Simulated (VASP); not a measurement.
# Cs2SrS2 (Immm) in VASP: settings compared

The runs below take Cs2SrS2 through single point, with PBEsol, r2SCAN+rVV10.

All numbers are computed with VASP 6.6.1; they aren't measurements. Logs are shortened: lines on timing, memory, paths and dates and some standing lists are left out, and cuts for length are marked.

## 1. The cell of the first run

The structure is orthorhombic, space group Immm (No. 71). Conventional cell: a = 4.283 Å, b = 6.603 Å, c = 15.159 Å, α = 90.00°, β = 90.00°, γ = 90.00°. Cs (site symmetry mm2) has 4 S at 3.35 to 3.47 Å and 6 Cs at 4.21 to 4.28 Å and 1 Sr at 4.54 Å within 4.6 Å. Within 3.8 Å of Sr (site symmetry mmm) lie 4 S at 2.90 Å. S (site symmetry mm2) has 2 Sr at 2.90 Å and 4 Cs at 3.35 to 3.47 Å and 1 S at 3.92 Å within 4.0 Å.

## 2. Single point, PBEsol

INCAR

```
PREC = Accurate
ENCUT = 500
EDIFF = 1E-6
ISMEAR = -1
SIGMA = 0.03
LREAL = False
LASPH = True
NELM = 120
ALGO = Normal
ISIF = 2
LWAVE = False
LCHARG = False
GGA = PS
NBANDS = 28
GGA_COMPAT = False
```

KPOINTS

```
regular mesh
0
Gamma
  6 6 6
```

POSCAR

```
Cs2SrS2
1.0
   -2.1413831578      3.3014697411      7.5792867800
    2.1413831578     -3.3014697411      7.5792867800
    2.1413831578      3.3014697411     -7.5792867800
Cs Sr S
2 1 2
Direct
    0.7006418022      0.7006418022      0.0000000000
    0.2993581978      0.2993581978      0.0000000000
    0.0000000000      0.0000000000      0.0000000000
    0.1293565490      0.6293565490      0.5000000000
    0.8706434510      0.3706434510      0.5000000000
```

Potentials or basis: VASP PAW PBE potentials, release 64 (Cs_sv, Sr_sv, S).

The run is started by

```
cat potpaw_PBE.64/Cs_sv/POTCAR potpaw_PBE.64/Sr_sv/POTCAR potpaw_PBE.64/S/POTCAR > POTCAR
mpirun -np 1 vasp_std > vasp.out
```

OUTCAR:

```text
PREC = Accurate
   ENCUT = 500
   EDIFF = 1E-6
   ISMEAR = -1
   LREAL = False
   LASPH = True
   NELM = 120
   ISIF = 2
   GGA = PS

 ion  position               nearest neighbor table
   1  0.701  0.701  0.000-
   2  0.299  0.299  0.000-
   3  0.000  0.000  0.000-   4 2.90   5 2.90   4 2.90   5 2.90
   4  0.129  0.629  0.500-   3 2.90   3 2.90
   5  0.871  0.371  0.500-   3 2.90   3 2.90

  LATTYP: Found a body centered orthorhombic cell.
 ALAT       =     4.2827663156
 B/A-ratio  =     1.5417463844
 C/A-ratio  =     3.5394351321

  Lattice vectors:

 A1 = (  -2.1413831578,   3.3014697411,   7.5792867800)
 A2 = (   2.1413831578,  -3.3014697411,   7.5792867800)
 A3 = (   2.1413831578,   3.3014697411,  -7.5792867800)

Analysis of symmetry for initial positions (statically):
=====================================================================
 Subroutine PRICEL returns:
 Original cell was already a primitive cell.

 Routine SETGRP: Setting up the symmetry group for a
 body centered orthorhombic supercell.

 Subroutine GETGRP returns: Found  8 space group operations
 (whereof  8 operations were pure point group operations)
 out of a pool of  8 trial point group operations.

The static configuration has the point symmetry D_2h.

Analysis of symmetry for dynamics (positions and initial velocities):
=====================================================================
 Subroutine PRICEL returns:
 Original cell was already a primitive cell.

 Routine SETGRP: Setting up the symmetry group for a
 body centered orthorhombic supercell.

 Subroutine GETGRP returns: Found  8 space group operations
 (whereof  8 operations were pure point group operations)
 out of a pool of  8 trial point group operations.

The dynamic configuration has the point symmetry D_2h.

 Subroutine INISYM returns: Found  8 space group operations
 (whereof  8 operations are pure point group operations),
 and found     1 'primitive' translations

----------------------------------------------------------------------------------------

                                     Primitive cell

  volume of cell :     214.3335

  direct lattice vectors                    reciprocal lattice vectors
    -2.141383158  3.301469741  7.579286780     0.000000000  0.151447700  0.065969268
     2.141383158 -3.301469741  7.579286780     0.233493944  0.000000000  0.065969268
     2.141383158  3.301469741 -7.579286780     0.233493944  0.151447700  0.000000000

  length of vectors
     8.539953886  8.539953886  8.539953886     0.165191859  0.242634223  0.278308872

  position of ions in fractional coordinates (direct lattice)
     0.700641802  0.700641802  0.000000000
     0.299358198  0.299358198  0.000000000
     0.000000000  0.000000000  0.000000000
     0.129356549  0.629356549  0.500000000
     0.870643451  0.370643451  0.500000000

  ion indices of the primitive-cell ions
   primitive index   ion index
                 1           1
                 2           2
                 3           3
                 4           4
                 5           5

----------------------------------------------------------------------------------------

 KPOINTS: regular mesh

Automatic generation of k-mesh.
 Grid dimensions read from file:
 generate k-points for:    6    6    6

 Generating k-lattice:

  Cartesian coordinates                     Fractional coordinates (reciprocal lattice)
     0.000000000  0.025241283  0.010994878     0.166666667  0.000000000  0.000000000
     0.038915657  0.000000000  0.010994878    -0.000000000  0.166666667  0.000000000
     0.038915657  0.025241283  0.000000000    -0.000000000  0.000000000  0.166666667

  Length of vectors
     0.027531976  0.040439037  0.046384812

  Shift w.r.t. Gamma in fractional coordinates (k-lattice)
     0.000000000  0.000000000  0.000000000

 Subroutine IBZKPT returns following result:
 ===========================================

 Found     46 irreducible k-points:

 Following reciprocal coordinates:
            Coordinates               Weight
  0.000000  0.000000  0.000000      1.000000
  0.166667 -0.000000  0.000000      4.000000
  0.333333 -0.000000  0.000000      4.000000
  0.500000  0.000000  0.000000      2.000000
 -0.000000  0.166667  0.000000      4.000000
  0.166667  0.166667  0.000000      8.000000
[... 16 lines left out ...]
 -0.166667  0.166667  0.166667      2.000000
  0.166667  0.333333  0.166667      4.000000
 [... further k-points ...]
   k-points           NKPTS =     46   k-points in BZ     NKDIM =     46   number of bands    NBANDS=     28
   number of dos      NEDOS =    301   number of ions     NIONS =      5
   total plane-waves  NPLWV = 262144
   dimension x,y,z NGX =    64 NGY =   64 NGZ =   64
   dimension x,y,z NGXF=   128 NGYF=  128 NGZF=  128
   ions per type =               2   1   2
   NGX,Y,Z   is equivalent  to a cutoff of  12.46, 12.46, 12.46 a.u.
   NGXF,Y,Z  is equivalent  to a cutoff of  24.92, 24.92, 24.92 a.u.
 SYSTEM =  unknown system
   PREC   = accura    normal or accurate (medium, high low for compatibility)
   ISTART =      0    job   : 0-new  1-cont  2-samecut
   ICHARG =      2    charge: 1-file 2-atom 10-const
   ISPIN  =      1    spin polarized calculation?
   LNONCOLLINEAR =      F non collinear calculations
   LSORBIT =      F    spin-orbit coupling
   LASPH  =      T    aspherical Exc in radial PAW
   ENCUT  =  500.0 eV  36.75 Ry    6.06 a.u.  15.57 15.57 15.57*2*pi/ulx,y,z
   NELM   =    120;   NELMIN=  2; NELMDL= -5     # of ELM steps
   EDIFF  = 0.1E-05   stopping-criterion for ELM
   LREAL  =      F    real-space projection
   EDIFFG = 0.1E-04   stopping-criterion for IOM
   NSW    =      0    number of steps for IOM
   IBRION =     -1    ionic relax: 0-MD 1-quasi-New 2-CG
   NFREE  =      0    steps in history (QN), initial steepest desc. (CG)
   ISIF   =      2    stress and relaxation
   ISYM   =      2    0-nonsym 1-usesym 2-fastsym
   POTIM  = 0.5000    time-step for ionic-motion
   TEBEG  =    0.0;   TEEND  =   0.0 temperature during run
   PSTRESS=    0.0 pullay stress
   NELECT =      40.0000    total number of electrons
   NUPDOWN=      -1.0000    fix difference up-down
   EMIN   =  10.00;   EMAX   =-10.00  energy-range for DOS
   EFERMI =   0.00;   METHOD = LEGACY
   ISMEAR =    -1;   SIGMA  =   0.03  broadening in eV -4-tet -1-fermi 0-gaus
   EFERMI_NEDOS =   21; number of points for ismear=-14 and -15
   IALGO  =     38    algorithm
   IMIX   =      4    mixing-type and parameters
     AMIX     =   0.40;   BMIX     =  1.00
     AMIX_MAG =   1.60;   BMIX_MAG =  1.00
  volume/ion in A,a.u.               =      42.87       289.28
  Fermi-wavevector in a.u.,A,eV,Ry     =   0.935545  1.767924 11.908431  0.875245
  Thomas-Fermi vector in A             =   2.062464
   LORBIT       =      0    0 simple, 1 ext, 2 COOP (PROOUT), +10 PAW based schemes
   GGA     = PS    functional components
   LHFCALC =     F    Hartree Fock is set to
   AEXX    =    0.0000 exact exchange contribution
   IVDW    =     0    specifies the selected vdW correction
   LEPSILON=     F    determine dielectric tensor
   LRPA    =     F    only Hartree local field effects (RPA)
 non-spin polarized calculation
  energy-cutoff  :      500.00
  volume of cell :      214.33
 maximum number of plane-waves:      5461
 NGX is ok and might be reduce to    64
   NGX = 31   NGY = 31   NGZ = 31

 number of electron      40.0000000 magnetization

 Free energy of the ion-electron system (eV)
  ---------------------------------------------------
  ext. energy  EPLUGINS =         0.00000000
  ---------------------------------------------------
  free energy    TOTEN  =       -19.10106908 eV

  energy without entropy =      -19.10106908  energy(sigma->0) =      -19.10106908

 E-fermi :   1.4849     XC(G=0):  -7.4062

 val. band max:        0.7748289346   @ k =   0.5000   0.5000   0.5000
 cond. band min:       2.0863209500   @ k =   0.0000   0.0000   0.0000
 fundamental gap:      1.3114920154
 Fermi energy:         1.4848904450

 k-point     1 :       0.0000    0.0000    0.0000
  band No.  band energies     occupation
      1     -33.3092      2.00000
      2     -20.4865      2.00000
      3     -20.3690      2.00000
      4     -15.6242      2.00000
      5     -15.3565      2.00000
      6     -15.1938      2.00000
[... 20 lines left out ...]
     27       5.9348      0.00000
     28       6.3358      0.00000

 k-point     2 :       0.1667   -0.0000    0.0000
  band No.  band energies     occupation
      1     -33.3092      2.00000
      2     -20.4787      2.00000
      3     -20.3769      2.00000
      4     -15.6244      2.00000
      5     -15.3564      2.00000
      6     -15.1938      2.00000
[... 20 lines left out ...]
     27       5.8776      0.00000
     28       6.2381      0.00000

 k-point     3 :       0.3333   -0.0000    0.0000
  band No.  band energies     occupation
      1     -33.3092      2.00000
      2     -20.4572      2.00000
      3     -20.3984      2.00000
      4     -15.6246      2.00000
      5     -15.3562      2.00000
      6     -15.1938      2.00000
[... 20 lines left out ...]
     27       6.0020      0.00000
     28       6.3471      0.00000

 k-point     4 :       0.5000    0.0000    0.0000
  band No.  band energies     occupation
      1     -33.3092      2.00000
      2     -20.4279      2.00000
      3     -20.4277      2.00000
      4     -15.6247      2.00000
      5     -15.3561      2.00000
      6     -15.1938      2.00000
[... 578 lines left out ...]
     27       5.9146      0.00000
     28       6.2589      0.00000

 k-point    23 :      -0.1667    0.1667    0.1667
  band No.  band energies     occupation
      1     -33.3048      2.00000
      2     -20.4203      2.00000
      3     -20.3607      2.00000
      4     -15.6151      2.00000
      5     -15.3491      2.00000
      6     -15.3043      2.00000
[... 20 lines left out ...]
     27       6.0072      0.00000
     28       6.1740      0.00000

 k-point    24 :       0.1667    0.3333    0.1667
  band No.  band energies     occupation
      1     -33.3033      2.00000
      2     -20.3775      2.00000
      3     -20.3772      2.00000
      4     -15.6124      2.00000
      5     -15.3988      2.00000
      6     -15.2863      2.00000
[... 20 lines left out ...]
     27       6.2548      0.00000
     28       6.6091      0.00000

 [... further k-points ...]

------------------------ aborting loop because EDIFF is reached ----------------------------------------

  FORCE on cell =-STRESS in cart. coord.  units (eV):
  Direction    XX          YY          ZZ          XY          YZ          ZX
  --------------------------------------------------------------------------------------
  -------------------------------------------------------------------------------------
  Total        0.1463535      0.0877220      0.1442964      0.0000000      0.0000000      0.0000000
  in kB        1.0940158      0.6557360      1.0786391      0.0000000      0.0000000      0.0000000
  external PRESSURE =       0.9427970 kB  Pullay stress =       0.0000000 kB

 VOLUME and BASIS-vectors are now :
 -----------------------------------------------------------------------------
  energy-cutoff  :      500.00
  volume of cell :      214.33
      direct lattice vectors                 reciprocal lattice vectors
    -2.141383158  3.301469741  7.579286780     0.000000000  0.151447700  0.065969268
     2.141383158 -3.301469741  7.579286780     0.233493944  0.000000000  0.065969268
     2.141383158  3.301469741 -7.579286780     0.233493944  0.151447700  0.000000000

 POSITION                                       TOTAL-FORCE (eV/Angst)
 -----------------------------------------------------------------------------------
      0.00000      0.00000     10.62073         0.000000      0.000000     -0.009511
      0.00000      0.00000      4.53784        -0.000000      0.000000      0.009511
      0.00000      0.00000      0.00000        -0.000000      0.000000      0.000000
      2.14138      0.00000      1.96086         0.000000     -0.000000      0.012691
      0.00000      3.30147      5.61843        -0.000000     -0.000000     -0.012691
 -----------------------------------------------------------------------------------
    total drift:                               -0.000000      0.000000      0.000000

  FREE ENERGIE OF THE ION-ELECTRON SYSTEM (eV)
  ---------------------------------------------------
  free  energy   TOTEN  =       -19.1010690774 eV

  energy  without entropy=      -19.1010690774  energy(sigma->0) =      -19.10106908
```

Wall time 4.7 min (1 thread of Intel Xeon 6975P-C (Granite Rapids), shared host); peak memory 0.72 GiB.

What came out:

```
Free energy            : -19.1011 eV
Pressure               : 0.1 GPa
Largest force          : 0.013 eV/Å
Band gap on the k mesh : 1.31 eV (least direct gap 1.46 eV)
```

Forces on the atoms (eV/Å):
```
Cs   0.000  0.000 -0.010
Cs   0.000  0.000  0.010
Sr   0.000  0.000  0.000
S    0.000  0.000  0.013
S    0.000  0.000 -0.013
```

Caveat: the PAW data sets were made with another functional, which shifts forces and pressure a little; spin-orbit coupling is left out, which moves the levels of the heavy elements. A k mesh can miss the band edges.

## 3. Single point, r2SCAN+rVV10

This run uses another cell than the first one, of 43.81 Å³/atom.

POSCAR

```
Cs2SrS2
1.0
   -2.1488560225      3.3198464467      7.6768455216
    2.1488560225     -3.3198464467      7.6768455216
    2.1488560225      3.3198464467     -7.6768455216
Cs Sr S
2 1 2
Direct
    0.6995504653      0.6995504653      0.0000000000
    0.3004495347      0.3004495347      0.0000000000
    0.0000000000      0.0000000000      0.0000000000
    0.1289972245      0.6289972245      0.5000000000
    0.8710027755      0.3710027755      0.5000000000
```

INCAR.step1

```
SYSTEM = Cs2SrS2
ALGO = Normal
EDIFF = 1E-5
ENCUT = 550
GGA = PE
GGA_COMPAT = .FALSE.
ISMEAR = -1
LASPH = .TRUE.
LCHARG = .FALSE.
LREAL = .FALSE.
LWAVE = .TRUE.
NBANDS = 28
NELM = 120
PREC = Accurate
SIGMA = 0.03
```

INCAR.step2

```
SYSTEM = Cs2SrS2
ALGO = Normal
BPARAM = 11.95
CPARAM = 0.0093
EDIFF = 1E-6
ENCUT = 550
GGA_COMPAT = .FALSE.
ISIF = 2
ISMEAR = -1
ISTART = 1
IVDW_NL = 2
LASPH = .TRUE.
LCHARG = .FALSE.
LMIXTAU = .TRUE.
LREAL = .FALSE.
LUSE_VDW = .TRUE.
LWAVE = .FALSE.
METAGGA = R2SCAN
NBANDS = 28
NELM = 120
PREC = Accurate
SIGMA = 0.03
```

KPOINTS

```
k-points
0
G
  6 6 6
  0 0 0
```

Potentials or basis: VASP PAW PBE potentials, release 64 (Cs_sv, Sr_sv, S).

The run is started by

```
cat potpaw_PBE.64/Cs_sv/POTCAR potpaw_PBE.64/Sr_sv/POTCAR potpaw_PBE.64/S/POTCAR > POTCAR
cp INCAR.step1 INCAR
mpirun -np 1 vasp_std > vasp.out
cp INCAR.step2 INCAR
mpirun -np 1 vasp_std > vasp.out
```

Run time: 31 min. Hardware: 1 thread of Intel Xeon 6975P-C (Granite Rapids), shared host; peak memory 2.1 GiB.

Results (log left out):

```
Free energy            : -87.3171 eV
Pressure               : 0.1 GPa
Largest force          : 0.010 eV/Å
Band gap on the k mesh : 1.33 eV (least direct gap 1.46 eV)
```

Forces on the atoms (eV/Å):
```
Cs   0.000  0.000 -0.010
Cs   0.000  0.000  0.010
Sr   0.000  0.000  0.000
S    0.000  0.000  0.008
S    0.000  0.000 -0.008
```

Levels at points of the mesh, in eV from the valence-band top:
```csv
k point,band 18,band 19,band 20,band 21,band 22,band 23
"(0.00, 0.00, 0.00)",-0.43,-0.36,-0.13,1.33,3.52,4.15
"(0.50, 0.00, 0.00)",-0.70,-0.20,-0.09,2.39,3.24,3.55
"(0.00, 0.50, 0.00)",-0.66,-0.65,-0.23,2.69,3.30,3.57
"(0.50, 0.50, 0.00)",-0.77,-0.59,-0.55,2.98,3.58,3.73
"(0.50, 0.50, 0.50)",-0.52,-0.29,0.00,1.77,3.20,3.50
```

Caveat: the PAW data sets were made with another functional, which shifts forces and pressure a little; spin-orbit coupling is left out, which moves the levels of the heavy elements.
